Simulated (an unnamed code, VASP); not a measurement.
# Al9H: VASP beside the unnamed code

```xyz
10
Lattice="2.8543 0.0000 0.0000 -1.4272 9.7033 0.0000 0.0000 0.0000 21.7903" Properties=species:S:1:pos:R:3 pbc="T T T"
Al    1.4272    0.6297    4.0000
Al    1.4272    3.3179    4.9960
Al    0.0000    5.7962    5.1952
Al    1.4272    8.2746    5.3944
Al    0.0003    1.2395    6.4001
Al   -0.0073    3.9228    7.5233
Al    1.4243    6.4014    7.6799
Al   -0.0084    8.8410    7.8611
Al    1.4323    1.7608    8.7903
H     1.4323    1.7608   12.0603
```

Alike in both runs: task single point; functional PBE; k mesh 9 × 3 × 1; occupations gaussian, width 0.1 eV; no spin polarisation.

|  | VASP | unnamed code |
| --- | --- | --- |
| version | VASP 6.6.1 | unnamed code |
| potentials or method | VASP PAW PBE potentials, release 64 (Al, H) | scalar-relativistic, plane waves, PAW |
| plane-wave cutoff (eV) | 520 | 420 |
| valence electrons in the cell | 28 | 28 |

|  | VASP | unnamed code | unnamed code less VASP |
| --- | --- | --- | --- |
| gap on the k mesh at the Fermi level (eV) | none | none | - |
| rms of the force components (eV/Å) | 0.153 | 0.153 | +0.0003 |

Atom by atom the forces differ by 0.001 eV/Å (rms over components). A gap of «none» marks a metal or a gap that the smearing closes.

How long it took:

|  | VASP | unnamed code |
| --- | --- | --- |
| wall time | not given | 10 s |
| run on | 1 core | 1 thread |
| processor | Intel Xeon 6975P-C (Granite Rapids) | Intel Xeon 6975P-C (Granite Rapids) |
| launch command | `mpirun -np 1 vasp_std > vasp.out` | `dft run input.yaml --threads 1 --pin off --max-ram 3072MiB --backend cpu --events-out ev --progress --plain --runs-dir out` |

Each time is that of a single run on a host shared with other jobs, which can slow it. A run may also have computed things that aren't shown. The unnamed code was a development build. These times show the scale of the cost.
